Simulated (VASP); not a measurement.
Input of a VASP 6.6.1 run:

The input POSCAR:

```
Pr
1.0
   -2.0973720000      2.0973720000      2.0973720000
    2.0973720000     -2.0973720000      2.0973720000
    2.0973720000      2.0973720000     -2.0973720000
Pr
1
Direct
    0.0000000000      0.0000000000      0.0000000000
```

INCAR.step1

```
PREC = Accurate
ENCUT = 800
ISMEAR = -1
SIGMA = 0.05
LREAL = False
LASPH = True
NELM = 200
ISPIN = 2
MAGMOM = 2
LMAXMIX = 6
NBANDS = 16
GGA = PE
ALGO = Normal
EDIFF = 1E-5
LWAVE = True
LCHARG = False
GGA_COMPAT = False
```

Contents of INCAR.step2:

```
PREC = Accurate
ENCUT = 800
EDIFF = 1E-6
ISMEAR = -1
SIGMA = 0.05
LREAL = False
LASPH = True
NELM = 200
ALGO = Normal
ISIF = 2
LWAVE = False
LCHARG = False
ISPIN = 2
MAGMOM = 2
LORBIT = 11
LMAXMIX = 6
METAGGA = R2SCAN
LMIXTAU = True
IVDW = 12
VDW_S6 = 1.0
VDW_S8 = 0.78981345
VDW_A1 = 0.49484001
VDW_A2 = 5.73083694
NBANDS = 16
ISTART = 1
GGA_COMPAT = False
```

KPOINTS

```
regular mesh
0
Gamma
  5 5 5
```

Potentials or basis: VASP PAW PBE potentials, release 64 (Pr).

Run with:

```console
$ cat potpaw_PBE.64/Pr/POTCAR > POTCAR
$ cp INCAR.step1 INCAR
$ mpirun -np 1 vasp_std > vasp.out
$ cp INCAR.step2 INCAR
$ mpirun -np 1 vasp_std > vasp.out
```

**Question.** What does it give for the pressure?

**Answer.** -0.6 GPa.

**Question.** Predict the site moments.

**Answer.** Pr +2.30 μB.

**Question.** Estimate the dispersion energy per atom.

**Answer.** -0.176 eV.

**Question.** Predict the net moment.

**Answer.** 2.90 μB per cell.

Caveat: the k points lie up to 0.42 Å⁻¹ apart; the magnetic or orbital state may not be the lowest; three body term missing; the PAW data sets were made with another functional, which shifts forces and pressure a little. The state reached can hang on the start; a lower one may exist.

The r2SCAN+D3(BJ) single point behind this took 1.9 min of wall time on one MPI rank of Intel Xeon 8481C. The host was shared, so the time is rough.
